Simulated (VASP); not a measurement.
# Cr: single point with revPBE

Crystal: Cr.

```xyz
2
Lattice="2.4682 0.0000 0.0000 -1.2341 2.1375 0.0000 0.0000 0.0000 4.4085" Properties=species:S:1:pos:R:3 pbc="T T T"
Cr    0.0000    1.4250    1.1021
Cr    1.2341    0.7125    3.3064
```

This cell differs from its parent crystal: volume scaled by 0.96.

```json
{
 "Program": "VASP 6.6.1",
 "Task": "single point",
 "Functional": "revPBE",
 "Potentials or basis": "VASP PAW PBE potentials, release 64 (Cr_pv)",
 "Cutoff": "520 eV",
 "k mesh": "16 × 16 × 8",
 "Occupations": "fermi-dirac, width 0.1 eV",
 "Spin": "no spin polarisation",
 "Dipole correction": "no",
 "Further INCAR settings": "ALGO = Normal; EDIFF = 1e-06; NBANDS = 19"
}
```

| Property | Result |
| --- | --- |
| Pressure | 9.6 GPa |
| Band gap on the k mesh | zero (band 12 reaches 11.78 eV, above the bottom of band 13 at 10.46 eV) |

Stress tensor (GPa, compression positive):
```
9.91 0.00 0.00
0.00 9.91 0.00
0.00 0.00 9.00
```

Levels at points of the mesh, in eV from the Fermi level:
```tsv
k point	band 8	band 9	band 10	band 11	band 12	band 13	band 14	band 15	band 16	band 17
(0.00, 0.00, 0.00)	-4.15	-1.24	-0.37	-0.37	-0.23	-0.03	-0.03	1.10	1.10	2.26
(0.50, 0.00, 0.00)	-3.54	-3.50	-0.95	-0.60	-0.29	-0.16	2.37	2.89	3.02	4.20
(0.00, 0.00, 0.50)	-5.68	-1.65	-1.65	-0.34	-0.34	-0.34	-0.34	1.85	1.85	1.85
(0.50, 0.00, 0.50)	-4.02	-2.54	-2.54	0.97	0.97	1.32	1.32	2.96	2.96	3.55
```

Wall time 31 s on 1 thread of Intel(R) Xeon(R) Platinum 8488C (Sapphire Rapids), with other jobs on the host, peak memory 0.17 GiB.

Caveat: the PAW data sets were made with another functional, which shifts forces and pressure a little; the run has no spin polarisation. Spin polarisation is off, so any magnetic state and its effect on volume and gap are missing.
